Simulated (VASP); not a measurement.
Set up this calculation in VASP 6.6.1, as the native input.

```
Task                   : single point
Functional             : LDA
Potentials or basis    : VASP PAW LDA potentials, release 64 (Li_sv, H)
Cutoff                 : 650 eV
k mesh                 : 6 × 6 × 1
Occupations            : gaussian, width 0.1 eV
Spin                   : no spin polarisation
Dipole correction      : yes
Further INCAR settings : ALGO = Normal; EDIFF = 1e-06; NBANDS = 14; NELMDL = -8
```

The structure of Li3H2 lies in POSCAR:

```
Li3H2
1.0
    2.8803994732      0.0000000000      0.0000000000
    1.4401997366      2.4944991168      0.0000000000
    0.0000000000      0.0000000000     22.5277544823
Li H
3 2
Direct
    0.0000000000      0.0000000000      0.3750928663
    0.6666666667      0.6666666667      0.4794901476
    1.0000000000      1.0000000000      0.6249071337
    0.3333333333      0.3333333333      0.4272915069
    1.0000000000      1.0000000000      0.5316887882
```

The input as run:

INCAR

```
PREC = Accurate
ENCUT = 650
EDIFF = 1E-6
ISMEAR = 0
SIGMA = 0.1
LREAL = False
LASPH = True
NELM = 120
ALGO = Normal
ISIF = 2
LWAVE = False
LCHARG = False
LDIPOL = True
IDIPOL = 3
DIPOL = 0.5 0.5 0.488
NBANDS = 14
GGA_COMPAT = False
NELMDL = -8
```

KPOINTS

```
Automatic mesh
0
Gamma
  6 6 1
```

Potentials or basis: VASP PAW LDA potentials, release 64 (Li_sv, H).

Command:

```console
$ cat potpaw_LDA.64/Li_sv/POTCAR potpaw_LDA.64/H/POTCAR > POTCAR
$ mpirun -np 1 vasp_std > vasp.out
```

Results of the run:

```yaml
Largest_force: 0.985 eV/Å
Band_gap_on_the_k_mesh: zero (an odd number of electrons rules out a gap without spin polarisation)
```

Caveat: the k points lie up to 0.42 Å⁻¹ apart, too coarse for converged energies and pressures of a metal.

Wall time 44 s on 1 thread of Intel Xeon 8481C, on a shared host, peak memory 0.24 GiB.
